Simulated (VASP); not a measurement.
A run of VASP 6.6.1 is set up as follows.

The input INCAR:

```
SYSTEM = W
  PREC = Accurate
  ENCUT = 520
  EDIFF = 1E-8
  ISMEAR = -1
  SIGMA = 0.05
  LREAL = .FALSE.
  LASPH = .TRUE.
  NELM = 80
  ALGO = Normal
  ISIF = 2
  LWAVE = .FALSE.
  LCHARG = .FALSE.
  GGA = PE
  LEFG = .TRUE.
  NBANDS = 13
```

The input KPOINTS:

```
regular mesh
0
G
  22 22 22
  0 0 0
```

POSCAR

```
W
1.0
    0.0000000000      2.0182384195      2.0182384195
    2.0182384195      0.0000000000      2.0182384195
    2.0182384195      2.0182384195      0.0000000000
W
1
Direct
    0.0000000000      0.0000000000      0.0000000000
```

Potentials or basis: VASP PAW PBE potentials, release 64 (W_sv).

The run is started by

```sh
$ cat potpaw_PBE.64/W_sv/POTCAR > POTCAR
$ mpirun -np 1 vasp_std > vasp.out
```

(1) Predict the band gap on the k mesh.

(2) Predict the pressure.

Results:

(1) zero (bands 7 and 8 overlap by 3.59 eV).

(2) 0.4 GPa.

Caveat: spin-orbit coupling is left out, which moves the levels of the heavy elements.

Timing: the VASP run behind this took 85 s (wall time) on one MPI rank of Intel Xeon 8259CL. The host was shared with other jobs, which can slow a run.
